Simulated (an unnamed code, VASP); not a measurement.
## Two plane-wave programs on HC20

```
C H
1.0
     7.20155    0.00000    0.00000
    -3.31941    7.79078    0.00000
     0.00000    0.00000   22.79168
C H
40 2
Direct
  0.25011 0.16670 0.17550
  0.25011 0.66670 0.17550
  0.75011 0.16670 0.17550
  0.75011 0.66670 0.17550
  0.24989 0.33330 0.17550
  0.24989 0.83330 0.17550
  0.74989 0.33330 0.17550
  0.74989 0.83330 0.17550
  0.25011 0.41670 0.22913
  0.25011 0.91670 0.22913
  0.75011 0.41670 0.22913
  0.75011 0.91670 0.22913
  0.24989 0.08330 0.22913
  0.24989 0.58330 0.22913
  0.74989 0.08330 0.22913
  0.74989 0.58330 0.22913
  0.25005 0.16765 0.28273
  0.25005 0.66765 0.28273
  0.75005 0.16765 0.28273
  0.75005 0.66765 0.28273
  0.24995 0.33235 0.28273
  0.24995 0.83235 0.28273
  0.74995 0.33235 0.28273
  0.74995 0.83235 0.28273
  0.25006 0.41834 0.33654
  0.25006 0.91834 0.33654
  0.75006 0.41834 0.33654
  0.75006 0.91834 0.33654
  0.24994 0.08166 0.33654
  0.24994 0.58166 0.33654
  0.74994 0.08166 0.33654
  0.74994 0.58166 0.33654
  0.25019 0.17717 0.38574
  0.25019 0.67717 0.38574
  0.75019 0.17717 0.38574
  0.75019 0.67717 0.38574
  0.24981 0.32283 0.38574
  0.24981 0.82283 0.38574
  0.74981 0.32283 0.38574
  0.74981 0.82283 0.38574
  0.99981 0.26857 0.43357
  0.99981 0.37709 0.43357
```

Alike in both runs: task single point; functional LDA; k mesh 4 × 4 × 1; occupations gaussian, width 0.05 eV; no spin polarisation.

|  | VASP | unnamed code |
| --- | --- | --- |
| version | VASP 6.6.1 | unnamed code |
| potentials or method | VASP PAW LDA potentials, release 64 (C, H) | scalar-relativistic, plane waves, PAW |
| plane-wave cutoff (eV) | 520 | 420 |
| valence electrons in the cell | 162 | 162 |

The unnamed code gave:

| Item | Value |
| --- | --- |
| gap on the k mesh at the Fermi level (eV) | 0.02 |
| least direct gap on the mesh (eV) | 0.06 |
| rms of the force components (eV/Å) | 1.837 |

Question: Which values does VASP return?

Answer: gap on the k mesh at the Fermi level (eV): 0.02; least direct gap on the mesh (eV): 0.06; rms of the force components (eV/Å): 1.828.

The unnamed code warns that its potentials were made for another functional, while VASP's fit it. LDA's correlation is that of Perdew and Zunger in VASP and of Perdew and Wang (1992) in the unnamed code. Atom by atom the forces differ by 0.030 eV/Å (rms over components).

Cost of the runs:

- unnamed code: 84 s of wall time on 4 threads of an Arm Neoverse N1, started by `dft run input.yaml --threads 4 --pin off --max-ram 12288MiB --backend cpu --events-out ev --progress --plain --runs-dir out`.

Each time is that of a single run on a shared host, so it is rough. A time includes anything else that the run computed. The unnamed code was a development build.
